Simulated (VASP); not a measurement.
CdAg3:

```
Cd Ag
1.0
     4.17250    0.00000    0.00000
     0.00000    4.17250    0.00000
     0.00000    0.00000    4.17250
Cd Ag
1 3
Direct
  0.00000 0.00000 0.00000
  0.00000 0.50000 0.50000
  0.50000 0.00000 0.50000
  0.50000 0.50000 0.00000
```

```yaml
Program: VASP 6.6.1
Task: relaxation of cell and atoms
Functional: PBEsol
Potentials_or_basis: VASP PAW PBE potentials, release 64 (Cd, Ag)
Cutoff: 500 eV
k_mesh: 6 × 6 × 6
Occupations: fermi-dirac, width 0.05 eV
Spin: no spin polarisation
```

At the start: pressure -4.5 GPa; volume 18.16 Å³/atom.

Q: How do energy, volume and symmetry change on relaxing?

A: Over 3 steps the energy falls by 12.9 meV/atom and the volume is 17.30 Å³/atom (-4.7 %); space group Pm-3m (No. 221, to 0.1 Å) before and after.

Step by step:
| step | energy change (eV) | largest force (eV/Å) | pressure (GPa) | volume (Å³) |
| --- | --- | --- | --- | --- |
| 1 | 0.0000 | 0.0000 | -4.55 | 72.64 |
| 2 | -0.0345 | 0.0000 | 3.12 | 67.36 |
| 3 | -0.0518 | 0.0000 | 0.00 | 69.19 |

Final structure:
```yaml
crystal:
  lattice:
    - [4.10540, 0.00000, 0.00000]
    - [0.00000, 4.10540, 0.00000]
    - [0.00000, 0.00000, 4.10540]
  atoms:
    - { symbol: Cd, position: [0.00000, 0.00000, 0.00000] }
    - { symbol: Ag, position: [0.00000, 0.50000, 0.50000] }
    - { symbol: Ag, position: [0.50000, 0.00000, 0.50000] }
    - { symbol: Ag, position: [0.50000, 0.50000, 0.00000] }
```

Caveat: the PAW data sets were made with another functional, which shifts forces and pressure a little.

The PBEsol cell relaxation behind this (4 atoms in its input) needed 91 s (wall time) on one MPI rank of Intel Xeon (Emerald Rapids). Launch command: `mpirun -np 1 vasp_std > vasp.out`. The host was shared with other jobs, which can slow a run.
